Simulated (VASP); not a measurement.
A run of VASP 6.6.1 is set up as follows.

File INCAR:

```
SYSTEM = SiC
  ALGO = Normal
  EDIFF = 1E-7
  EDIFFG = -0.001
  ENCUT = 600
  GGA_COMPAT = .False.
  IBRION = 2
  ISIF = 3
  ISMEAR = 0
  LASPH = .True.
  LCHARG = .False.
  LREAL = .False.
  LWAVE = .False.
  NELM = 120
  NELMIN = 4
  NSW = 80
  PREC = Accurate
  SIGMA = 0.01
```

The input KPOINTS:

```
k-points
0
Gamma
  12 12 6
  0 0 0
```

The input POSCAR:

```
SiC
1.0
    3.0563260430      0.0000000000      0.0000000000
   -1.5281630215      2.6468559955      0.0000000000
    0.0000000000      0.0000000000      5.0163143403
Si C
2 2
Direct
    0.3333333333      0.6666666667      0.0046006348
    0.6666666667      0.3333333333      0.5046006348
    0.3333333333      0.6666666667      0.3803993652
    0.6666666667      0.3333333333      0.8803993652
```

Potentials or basis: VASP PAW LDA potentials, release 64 (Si, C).

Command:

```sh
$ cat potpaw_LDA.64/Si/POTCAR potpaw_LDA.64/C/POTCAR > POTCAR
$ mpirun -np 1 vasp_std > vasp.out
```

(1) Predict the band gap on the k mesh.

(2) Estimate the relaxed cell.

## Answers

(1) 2.12 eV (least direct gap 3.91 eV).

(2) a = 3.057 Å, b = 3.057 Å, c = 5.018 Å, α = 90.00°, β = 90.00°, γ = 120.00°.

Time and hardware: the LDA cell relaxation behind this (4 atoms in its input) took 64 s on one MPI rank of Intel Xeon 8481C. The host was shared with other jobs, which can slow a run.
